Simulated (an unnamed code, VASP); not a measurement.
# LiAl2: VASP beside the unnamed code

```
Li Al
1.0
     4.50395    0.00000    0.00000
    -2.25198    3.90054    0.00000
     0.00000    0.00000    3.04823
Li Al
1 2
Direct
  0.00000 0.00000 0.00000
  0.33333 0.66667 0.50000
  0.66667 0.33333 0.50000
```

Alike in both runs: task relaxation of cell and atoms; functional PBE; k mesh 12 × 12 × 16; occupations gaussian, width 0.1 eV; no spin polarisation.

|  | VASP | unnamed code |
| --- | --- | --- |
| version | VASP 6.6.1 | unnamed code |
| potentials or method | VASP PAW PBE potentials, release 64 (Li_sv, Al) | scalar-relativistic, plane waves, PAW |
| plane-wave cutoff (eV) | 600 | 420 |
| valence electrons in the cell | 9 | 9 |

VASP gave:

```
gap on the k mesh at the Fermi level, each at its own relaxed structure (eV)  : none
relaxed volume (Å³/atom)                                                      : 17.64
relaxed length of the cell vector where the two differ most in proportion (Å) : 2.944
```

Task: What did the unnamed code give for the same quantities?

Result: gap on the k mesh at the Fermi level, each at its own relaxed structure (eV): none; relaxed volume (Å³/atom): 17.65; relaxed length of the cell vector where the two differ most in proportion (Å): 2.942.

A gap of «none» marks a metal or a gap that the smearing closes.

Noted on VASP's run: the cutoff is under 1.25 times that of the potentials, so the pressure is a little rough.

Time and hardware:

- unnamed code: 91 s of wall time on 1 thread of an Intel Xeon Platinum 8259CL (Skylake/Cascade Lake), started by `dft run input.yaml --threads 1 --pin off --max-ram 2560MiB --backend cpu --events-out ev --progress --plain --runs-dir out`.

Each time is that of a single run on a shared host, so it is rough. The unnamed code's time covers its whole relaxation, of 10 steps. The unnamed code was a development build.
